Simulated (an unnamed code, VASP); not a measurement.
## Two plane-wave programs on MgF2

INCAR

```
SYSTEM = MgF2
  PREC = Accurate
  ENCUT = 840
  EDIFF = 1E-6
  ISMEAR = 0
  SIGMA = 0.1
  LREAL = .FALSE.
  LASPH = .TRUE.
  NELM = 120
  ALGO = Normal
  ISIF = 2
  LWAVE = .FALSE.
  LCHARG = .TRUE.
  GGA = PE
  LELF = .TRUE.
  LVHAR = .TRUE.
  NBANDS = 19
  GGA_COMPAT = .FALSE.
```

The input KPOINTS:

```
Automatic mesh
0
G
  6 6 6
  0 0 0
```

File POSCAR:

```
MgF2
1.0
    0.0000000000      2.5423616512      2.5423616512
    2.5423616512      0.0000000000      2.5423616512
    2.5423616512      2.5423616512      0.0000000000
Mg F
1 2
Direct
    0.0000000000      0.0000000000      0.0000000000
    0.7500000000      0.7500000000      0.7500000000
    0.2500000000      0.2500000000      0.2500000000
```

Input for the unnamed code:

```yaml
crystal:
  lattice:
    - [0.0, 2.5423616512, 2.5423616512]
    - [2.5423616512, 0.0, 2.5423616512]
    - [2.5423616512, 2.5423616512, 0.0]
  atoms:
    - { symbol: Mg, position: [0.0, 0.0, 0.0] }
    - { symbol: F, position: [0.75, 0.75, 0.75] }
    - { symbol: F, position: [0.25, 0.25, 0.25] }
basis:
  ecutwfc: 420
kpoints:
  mp_grid: { grid: [6, 6, 6] }
hamiltonian:
  xc: pbe
scf:
  occupations: { method: gaussian, width: 0.1 }
output:
  forces: true
  stress: true
  eigenvalues: true
```

Alike in both runs: task single point; functional PBE; k mesh 6 × 6 × 6; occupations gaussian, width 0.1 eV; no spin polarisation.

```csv
,VASP,unnamed code
version,VASP 6.6.1,unnamed code
potentials or method,"VASP PAW PBE potentials, release 64 (Mg_sv, F), cutoff 840 eV","scalar-relativistic, plane waves, PAW"
valence electrons in the cell,24,24
```

|  | VASP | unnamed code | unnamed code less VASP |
| --- | --- | --- | --- |
| gap on the k mesh at the Fermi level (eV) | 5.84 | 5.85 | +0.010 |
| least direct gap on the mesh (eV) | 6.44 | 6.45 | +0.011 |
| pressure (GPa) | -4.9 | -4.8 | +0.10 |

How long it took:

|  | unnamed code | VASP |
| --- | --- | --- |
| wall time | 0.38 s | not given |
| run on | 1 thread | 1 core |
| processor | Intel Xeon 6975P-C (Granite Rapids) | Intel Xeon Platinum 8259CL (Skylake/Cascade Lake) |
| launch command | `dft run input.yaml --threads 1 --pin off --max-ram 2560MiB --backend cpu --events-out ev --progress --plain --runs-dir out` | `mpirun -np 1 vasp_std > vasp.out` |

Each time is that of a single run on a shared host, so it is rough. A run may also have computed things that aren't shown. The unnamed code was a development build.
